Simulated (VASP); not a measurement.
# NbAs2 (C2) in VASP: single point with r2SCAN

Aim: the single point of NbAs2 with r2SCAN.

All numbers are computed with VASP 6.6.1; they aren't measurements. Logs are shortened: lines on timing, memory, paths and dates and some standing lists are left out, and cuts for length are marked.

### Step 1. The cell of the first run

The typed cell holds 6 atoms: a = 4.986 Å, b = 4.986 Å, c = 7.841 Å, α = 117.55°, β = 117.55°, γ = 40.09°.

### Step 2. Single point, r2SCAN

The input, POSCAR:

```
NbAs2
1.0
    4.6840011493     -1.7090066701     -0.0081214871
    4.6840011493      1.7090066701     -0.0081214871
   -3.8485133851      0.0000000000      6.8312478186
Nb As
2 4
Direct
    0.8242035731      0.8611026177      0.3033384991
    0.1388973823      0.1757964269      0.6966615009
    0.1227032303      0.1589212050      0.0286459611
    0.8410787950      0.8772967697      0.9713540389
    0.5764271845      0.6133101653      0.3951071080
    0.3866898347      0.4235728155      0.6048928920
```

The input, INCAR.step1:

```
SYSTEM = NbAs2
ALGO = Normal ; EDIFF = 1E-5
ENCUT = 550 ; GGA = PE
GGA_COMPAT = .False. ; ISMEAR = 0
LASPH = .True. ; LCHARG = .False.
LREAL = .False. ; LWAVE = .True.
NBANDS = 32 ; NELM = 120
PREC = Accurate ; SIGMA = 0.1
```

The input, INCAR.step2:

```
SYSTEM = NbAs2
ALGO = Normal ; EDIFF = 1E-6
ENCUT = 550 ; GGA_COMPAT = .False.
ISIF = 2 ; ISMEAR = 0
ISTART = 1 ; LASPH = .True.
LCHARG = .False. ; LMIXTAU = .True.
LREAL = .False. ; LWAVE = .False.
METAGGA = R2SCAN ; NBANDS = 32
NELM = 120 ; PREC = Accurate
SIGMA = 0.1
```

The input, KPOINTS:

```
k-points
0
Gamma
  6 6 4
  0 0 0
```

Potentials or basis: VASP PAW PBE potentials, release 64 (Nb_sv, As).

Run with:

```
$ cat potpaw_PBE.64/Nb_sv/POTCAR potpaw_PBE.64/As/POTCAR > POTCAR
$ cp INCAR.step1 INCAR
$ mpirun -np 1 vasp_std > vasp.out
$ cp INCAR.step2 INCAR
$ mpirun -np 1 vasp_std > vasp.out
```

OUTCAR:

```text
SYSTEM = NbAs2
   EDIFF = 1E-6
   ENCUT = 550
   ISIF = 2
   ISMEAR = 0
   ISTART = 1
   LASPH = .True.
   LREAL = .False.
   METAGGA = R2SCAN
   NELM = 120
   PREC = Accurate

 ion  position               nearest neighbor table
   1  0.824  0.861  0.303-   3 2.67   3 2.67   4 2.68   5 2.71   5 2.71   6 2.74   6 2.74   5 2.75
                             2 3.04
   2  0.139  0.176  0.697-   4 2.67   4 2.67   3 2.68   6 2.71   6 2.71   5 2.74   5 2.74   6 2.75
                             1 3.04
   3  0.123  0.159  0.029-   4 2.45   1 2.67   1 2.67   2 2.68   4 2.87   4 2.87
   4  0.841  0.877  0.971-   3 2.45   2 2.67   2 2.67   1 2.68   3 2.87   3 2.87
   5  0.576  0.613  0.395-   1 2.71   1 2.71   2 2.74   2 2.74   1 2.75
   6  0.387  0.424  0.605-   2 2.71   2 2.71   1 2.74   1 2.74   2 2.75

  LATTYP: Found a base centered monoclinic cell.
 ALAT       =     9.3680163803
 B/A-ratio  =     0.3648598808
 C/A-ratio  =     0.8369677014
 COS(beta)  =    -0.4923461901

  Lattice vectors:

 A1 = (   4.6840011493,  -1.7090066701,  -0.0081214871)
 A2 = (   4.6840011493,   1.7090066701,  -0.0081214871)
 A3 = (  -3.8485133851,   0.0000000000,   6.8312478186)

Analysis of symmetry for initial positions (statically):
=====================================================================
 Subroutine PRICEL returns:
 Original cell was already a primitive cell.

 Routine SETGRP: Setting up the symmetry group for a
 base centered monoclinic supercell.

 Subroutine GETGRP returns: Found  2 space group operations
 (whereof  2 operations were pure point group operations)
 out of a pool of  4 trial point group operations.

The static configuration has the point symmetry C_2 .

Analysis of symmetry for dynamics (positions and initial velocities):
=====================================================================
 Subroutine PRICEL returns:
 Original cell was already a primitive cell.

 Routine SETGRP: Setting up the symmetry group for a
 base centered monoclinic supercell.

 Subroutine GETGRP returns: Found  2 space group operations
 (whereof  2 operations were pure point group operations)
 out of a pool of  4 trial point group operations.

The dynamic configuration has the point symmetry C_2 .

 Subroutine INISYM returns: Found  2 space group operations
 (whereof  2 operations are pure point group operations),
 and found     1 'primitive' translations

----------------------------------------------------------------------------------------

                                     Primitive cell

  volume of cell :     109.2613

  direct lattice vectors                    reciprocal lattice vectors
     4.684001149 -1.709006670 -0.008121487     0.106850718 -0.292567612  0.060196384
     4.684001149  1.709006670 -0.008121487     0.106850718  0.292567612  0.060196384
    -3.848513385  0.000000000  6.831247819     0.000254064  0.000000000  0.146529272

  length of vectors
     4.986044176  4.986044176  7.840727137     0.317232546  0.317232546  0.146529492

  position of ions in fractional coordinates (direct lattice)
     0.824203573  0.861102618  0.303338499
     0.138897382  0.175796427  0.696661501
     0.122703230  0.158921205  0.028645961
     0.841078795  0.877296770  0.971354039
     0.576427184  0.613310165  0.395107108
     0.386689835  0.423572816  0.604892892

  ion indices of the primitive-cell ions
   primitive index   ion index
                 1           1
                 2           2
                 3           3
                 4           4
                 5           5
                 6           6

----------------------------------------------------------------------------------------

 KPOINTS: k-points

Automatic generation of k-mesh.
 Grid dimensions read from file:
 generate k-points for:    6    6    4

 Generating k-lattice:

  Cartesian coordinates                     Fractional coordinates (reciprocal lattice)
     0.017808453 -0.048761269  0.010032731     0.166666667  0.000000000  0.000000000
     0.017808453  0.048761269  0.010032731     0.000000000  0.166666667  0.000000000
     0.000063516  0.000000000  0.036632318     0.000000000  0.000000000  0.250000000

  Length of vectors
     0.052872091  0.052872091  0.036632373

  Shift w.r.t. Gamma in fractional coordinates (k-lattice)
     0.000000000  0.000000000  0.000000000

 Subroutine IBZKPT returns following result:
 ===========================================

 Found     47 irreducible k-points:

 Following reciprocal coordinates:
            Coordinates               Weight
  0.000000  0.000000  0.000000      1.000000
  0.166667  0.000000 -0.000000      4.000000
  0.333333 -0.000000 -0.000000      4.000000
  0.500000 -0.000000 -0.000000      2.000000
  0.166667  0.166667 -0.000000      2.000000
  0.333333  0.166667 -0.000000      4.000000
[... 16 lines left out ...]
 -0.333333  0.166667  0.250000      4.000000
 -0.166667  0.166667  0.250000      4.000000
 [... further k-points ...]
   k-points           NKPTS =     47   k-points in BZ     NKDIM =     47   number of bands    NBANDS=     32
   number of dos      NEDOS =    301   number of ions     NIONS =      6
   total plane-waves  NPLWV =  96000
   dimension x,y,z NGX =    40 NGY =   40 NGZ =   60
   dimension x,y,z NGXF=    80 NGYF=   80 NGZF=  120
   ions per type =               2   4
   NGX,Y,Z   is equivalent  to a cutoff of  13.34, 13.34, 12.72 a.u.
   NGXF,Y,Z  is equivalent  to a cutoff of  26.67, 26.67, 25.44 a.u.
 SYSTEM =  NbAs2
   PREC   = accura    normal or accurate (medium, high low for compatibility)
   ISTART =      1    job   : 0-new  1-cont  2-samecut
   ICHARG =      0    charge: 1-file 2-atom 10-const
   ISPIN  =      1    spin polarized calculation?
   LNONCOLLINEAR =      F non collinear calculations
   LSORBIT =      F    spin-orbit coupling
   LASPH  =      T    aspherical Exc in radial PAW
   ENCUT  =  550.0 eV  40.42 Ry    6.36 a.u.   9.53  9.53 14.99*2*pi/ulx,y,z
   NELM   =    120;   NELMIN=  2; NELMDL=  0     # of ELM steps
   EDIFF  = 0.1E-05   stopping-criterion for ELM
   LREAL  =      F    real-space projection
   EDIFFG = 0.1E-04   stopping-criterion for IOM
   NSW    =      0    number of steps for IOM
   IBRION =     -1    ionic relax: 0-MD 1-quasi-New 2-CG
   NFREE  =      0    steps in history (QN), initial steepest desc. (CG)
   ISIF   =      2    stress and relaxation
   ISYM   =      2    0-nonsym 1-usesym 2-fastsym
   POTIM  = 0.5000    time-step for ionic-motion
   TEBEG  =    0.0;   TEEND  =   0.0 temperature during run
   PSTRESS=    0.0 pullay stress
   NELECT =      46.0000    total number of electrons
   NUPDOWN=      -1.0000    fix difference up-down
   EMIN   =  10.00;   EMAX   =-10.00  energy-range for DOS
   EFERMI =   0.00;   METHOD = LEGACY
   ISMEAR =     0;   SIGMA  =   0.10  broadening in eV -4-tet -1-fermi 0-gaus
   EFERMI_NEDOS =   21; number of points for ismear=-14 and -15
   IALGO  =     38    algorithm
   IMIX   =      4    mixing-type and parameters
     AMIX     =   0.40;   BMIX     =  1.00
     AMIX_MAG =   1.60;   BMIX_MAG =  1.00
  volume/ion in A,a.u.               =      18.21       122.89
  Fermi-wavevector in a.u.,A,eV,Ry     =   1.226983  2.318662 20.483408  1.505488
  Thomas-Fermi vector in A             =   2.361964
   LORBIT       =      0    0 simple, 1 ext, 2 COOP (PROOUT), +10 PAW based schemes
   METAGGA = R2SCAN    functional components
   LHFCALC =     F    Hartree Fock is set to
   AEXX    =    0.0000 exact exchange contribution
   IVDW    =     0    specifies the selected vdW correction
   LEPSILON=     F    determine dielectric tensor
   LRPA    =     F    only Hartree local field effects (RPA)
 non-spin polarized calculation
 Gauss-broadening in eV      SIGMA  =   0.10
  energy-cutoff  :      550.00
  volume of cell :      109.26
 maximum number of plane-waves:      3229
 NGX is ok and might be reduce to    40
   NGX = 19   NGY = 19   NGZ = 29

 number of electron      45.9999999 magnetization

 Free energy of the ion-electron system (eV)
  ---------------------------------------------------
  ext. energy  EPLUGINS =         0.00000000
  ---------------------------------------------------
  free energy    TOTEN  =      -112.18221006 eV

  energy without entropy =     -112.18020396  energy(sigma->0) =     -112.18120701

 E-fermi :   7.9961     XC(G=0): -11.9815

 val. band max:        7.9781982459   @ k =   0.0000   0.0000   0.5000
 cond. band min:       8.0263969849   @ k =   0.5000   0.5000   0.5000
 fundamental gap:      0.0481987390
 Fermi energy:         7.9961277438

 k-point     1 :       0.0000    0.0000    0.0000
  band No.  band energies     occupation
      1     -48.8659      2.00000
      2     -48.8357      2.00000
      3     -24.3954      2.00000
      4     -24.2724      2.00000
      5     -24.2370      2.00000
      6     -24.1752      2.00000
[... 24 lines left out ...]
     31      12.8025      0.00000
     32      13.2698      0.00000

 k-point     2 :       0.1667    0.0000   -0.0000
  band No.  band energies     occupation
      1     -48.8622      2.00000
      2     -48.8324      2.00000
      3     -24.3833      2.00000
      4     -24.2691      2.00000
      5     -24.2322      2.00000
      6     -24.2293      2.00000
[... 24 lines left out ...]
     31      12.5482      0.00000
     32      13.0978      0.00000

 k-point     3 :       0.3333   -0.0000   -0.0000
  band No.  band energies     occupation
      1     -48.8548      2.00000
      2     -48.8257      2.00000
      3     -24.3592      2.00000
      4     -24.3410      2.00000
      5     -24.2936      2.00000
      6     -24.2622      2.00000
[... 24 lines left out ...]
     31      12.6367      0.00000
     32      13.0628      0.00000

 k-point     4 :       0.5000   -0.0000   -0.0000
  band No.  band energies     occupation
      1     -48.8511      2.00000
      2     -48.8223      2.00000
      3     -24.3961      2.00000
      4     -24.3470      2.00000
      5     -24.3418      2.00000
      6     -24.2586      2.00000
[... 24 lines left out ...]
     31      11.8455      0.00000
     32      13.2634      0.00000

 k-point     5 :       0.1667    0.1667   -0.0000
  band No.  band energies     occupation
      1     -48.8657      2.00000
      2     -48.8359      2.00000
      3     -24.3916      2.00000
      4     -24.2799      2.00000
      5     -24.2350      2.00000
      6     -24.1762      2.00000
[... 584 lines left out ...]
     31      12.2739      0.00000
     32      12.8883      0.00000

 k-point    22 :       0.5000    0.1667    0.2500
  band No.  band energies     occupation
      1     -48.8545      2.00000
      2     -48.8259      2.00000
      3     -24.3567      2.00000
      4     -24.3394      2.00000
      5     -24.2933      2.00000
      6     -24.2695      2.00000
[... 24 lines left out ...]
     31      12.1802      0.00000
     32      12.9344      0.00000

 k-point    23 :      -0.3333    0.1667    0.2500
  band No.  band energies     occupation
      1     -48.8511      2.00000
      2     -48.8223      2.00000
      3     -24.3964      2.00000
      4     -24.3486      2.00000
      5     -24.3403      2.00000
      6     -24.2585      2.00000
[... 24 lines left out ...]
     31      12.8282      0.00000
     32      13.2018      0.00000

 k-point    24 :      -0.1667    0.1667    0.2500
  band No.  band energies     occupation
      1     -48.8548      2.00000
      2     -48.8257      2.00000
      3     -24.3586      2.00000
      4     -24.3400      2.00000
      5     -24.2937      2.00000
      6     -24.2600      2.00000
[... 24 lines left out ...]
     31      12.7918      0.00000
     32      13.3226      0.00000

 [... further k-points ...]

------------------------ aborting loop because EDIFF is reached ----------------------------------------

  FORCE on cell =-STRESS in cart. coord.  units (eV):
  Direction    XX          YY          ZZ          XY          YZ          ZX
  --------------------------------------------------------------------------------------
  -------------------------------------------------------------------------------------
  Total        0.0517771      0.0257810     -0.0260684      0.0000000      0.0000000      0.0074034
  in kB        0.7592452      0.3780454     -0.3822596      0.0000000      0.0000000      0.1085609
  external PRESSURE =       0.2516770 kB  Pullay stress =       0.0000000 kB

 VOLUME and BASIS-vectors are now :
 -----------------------------------------------------------------------------
  energy-cutoff  :      550.00
  volume of cell :      109.26
      direct lattice vectors                 reciprocal lattice vectors
     4.684001149 -1.709006670 -0.008121487     0.106850718 -0.292567612  0.060196384
     4.684001149  1.709006670 -0.008121487     0.106850718  0.292567612  0.060196384
    -3.848513385  0.000000000  6.831247819     0.000254064  0.000000000  0.146529272

 POSITION                                       TOTAL-FORCE (eV/Angst)
 -----------------------------------------------------------------------------------
      6.72657      0.06306      2.05849         0.007009     -0.005383      0.005692
     -1.20708      0.06306      4.75651        -0.007009     -0.005383     -0.005692
      1.20888      0.06190      0.19340        -0.005865      0.005467     -0.010769
      4.31060      0.06190      6.62160         0.005865      0.005467      0.010769
      4.05216      0.06303      2.68941        -0.008860     -0.000084     -0.015344
      1.46733      0.06303      4.12559         0.008860     -0.000084      0.015344
 -----------------------------------------------------------------------------------
    total drift:                               -0.000000      0.000013      0.000000

  FREE ENERGIE OF THE ION-ELECTRON SYSTEM (eV)
  ---------------------------------------------------
  free  energy   TOTEN  =      -112.1822100557 eV

  energy  without entropy=     -112.1802039614  energy(sigma->0) =     -112.18120701
```

Run time: 28 min. Hardware: 1 thread of Oxide Virtual Turin-like, shared host; peak memory 0.39 GiB.

What came out:

```yaml
Free_energy: -112.1822 eV
Pressure: 0.0 GPa
Largest_force: 0.018 eV/Å
Band_gap_on_the_k_mesh: zero (bands 23 and 24 overlap by 0.05 eV)
```

Forces in eV/Å, atoms in the order of the input:
```
Nb   0.007 -0.005  0.006
Nb  -0.007 -0.005 -0.006
As  -0.006  0.005 -0.011
As   0.006  0.005  0.011
As  -0.009  0.000 -0.015
As   0.009  0.000  0.015
```

Levels at points of the mesh, in eV from the Fermi level:
```tsv
k point	band 20	band 21	band 22	band 23	band 24	band 25	band 26	band 27
(0.00, 0.00, 0.00)	-1.80	-1.11	-0.99	-0.28	0.86	1.36	1.90	2.94
(0.50, 0.00, 0.00)	-2.31	-1.97	-1.50	-1.00	1.63	2.22	2.38	2.70
(0.50, 0.50, 0.00)	-0.99	-0.89	-0.25	-0.07	0.48	0.82	2.08	2.39
(0.00, 0.00, 0.50)	-1.86	-1.34	-0.54	-0.25	-0.02	2.07	2.34	2.38
(0.50, 0.00, 0.50)	-2.05	-1.77	-1.56	-0.73	0.68	1.41	2.19	2.66
(0.50, 0.50, 0.50)	-0.98	-0.79	-0.67	0.03	0.58	1.29	1.57	2.03
```

Caveat: the PAW data sets were made with another functional, which shifts forces and pressure a little.

The gap in the log of VASP goes by the Fermi energy; the results here count the filled bands.